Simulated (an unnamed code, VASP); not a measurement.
Two plane-wave programs on BeTe

Contents of POSCAR:

```
BeTe
1.0
    0.0000000000      2.6803100000      2.6803100000
    2.6803100000      0.0000000000      2.6803100000
    2.6803100000      2.6803100000      0.0000000000
Be Te
1 1
Direct
    0.5000000000      0.5000000000      0.5000000000
    0.0000000000      0.0000000000      0.0000000000
```

The input INCAR.step1:

```
PREC     = Accurate       # precision mode
ENCUT    = 520            # plane-wave cutoff, eV
EDIFF    = 1E-5           # SCF threshold, eV
ISMEAR   = -1             # smearing method
SIGMA    = 0.05           # smearing width, eV
LREAL    = False          # projectors in reciprocal space
LASPH    = True           # aspherical terms in the spheres
NELM     = 80             # most SCF steps
ALGO     = Normal         # electronic algorithm
ISIF     = 2              # what is computed and relaxed
LWAVE    = True           # write WAVECAR
LCHARG   = False          # write CHGCAR
NBANDS   = 11             # bands
GGA      = PE             # functional
```

INCAR.step2

```
PREC     = Accurate       # precision mode
ENCUT    = 520            # plane-wave cutoff, eV
EDIFF    = 1E-6           # SCF threshold, eV
ISMEAR   = -1             # smearing method
SIGMA    = 0.05           # smearing width, eV
LREAL    = False          # projectors in reciprocal space
LASPH    = True           # aspherical terms in the spheres
NELM     = 80             # most SCF steps
ALGO     = Normal         # electronic algorithm
ISIF     = 2              # what is computed and relaxed
LWAVE    = False          # write WAVECAR
LCHARG   = False          # write CHGCAR
GGA      = PE             # functional
LHFCALC  = True           # exact exchange
AEXX     = 0.25           # exact-exchange fraction
HFSCREEN = 0.3            # screening, 1/A
PRECFOCK = Normal       
NBANDS   = 11             # bands
ISTART   = 1
```

Contents of KPOINTS:

```
regular mesh
0
Gamma
  5 5 5
```

Contents of input.yaml:

```yaml
crystal:
  lattice:
    - [0.0, 2.68031, 2.68031]
    - [2.68031, 0.0, 2.68031]
    - [2.68031, 2.68031, 0.0]
  atoms:
    - { symbol: Be, position: [0.5, 0.5, 0.5] }
    - { symbol: Te, position: [0.0, 0.0, 0.0] }
hamiltonian:
  xc: { exchange: pbe, correlation: pbe, exx: { coeff: 0.25, omega: 0.3 } }
  pseudopotentials: { kind: paw }
kpoints:
  mp_grid: { grid: [5, 5, 5] }
scf:
  occupations: { method: fermi_dirac, width: 0.05 }
output:
  forces: true
  stress: true
  eigenvalues: true
```

Alike in both runs: task single point; functional PBE-based screened hybrid with a share of 0.25 of exact exchange and HFSCREEN = 0.3; k mesh 5 × 5 × 5; occupations fermi-dirac, width 0.05 eV; no spin polarisation.

|  | VASP | unnamed code |
| --- | --- | --- |
| version | VASP 6.6.1 | unnamed code |
| potentials or method | VASP PAW PBE potentials, release 64 (Be, Te) | unnamed-code PAW |
| plane-wave cutoff (eV) | 520 | 420 |
| valence electrons in the cell | 8 | 18 |

The unnamed code gave:

```
gap on the k mesh at the Fermi level (eV) : none
pressure (GPa)                            : -0.5
```

Question: Which values does VASP return?

Answer: gap on the k mesh at the Fermi level (eV): none; pressure (GPa): -0.7.

VASP's potentials were made for PBE, not for PBE-based screened hybrid. A gap of «none» marks a metal or a gap that the smearing closes. VASP's potentials hold 8 valence electrons a cell and the unnamed code's 18, so a difference there can come from the potentials and not from the codes.

The k mesh is coarse, so the values compare programs but aren't converged. Neither program's run includes spin-orbit coupling.

How long it took:

|  | VASP | unnamed code |
| --- | --- | --- |
| wall time | not given | 11 s |
| run on | 1 core | 2 threads |
| processor | AMD EPYC 7R43 (Zen 3) | Arm Neoverse V1 |
| launch command | `mpirun -np 1 vasp_std > vasp.out` | `dft run input.yaml --threads 2 --pin off --max-ram 5632MiB --backend cpu --events-out ev --progress --plain --runs-dir out` |

Each time is that of a single run on a shared host, so it is rough. A time includes anything else that the run computed. The unnamed code was a development build.
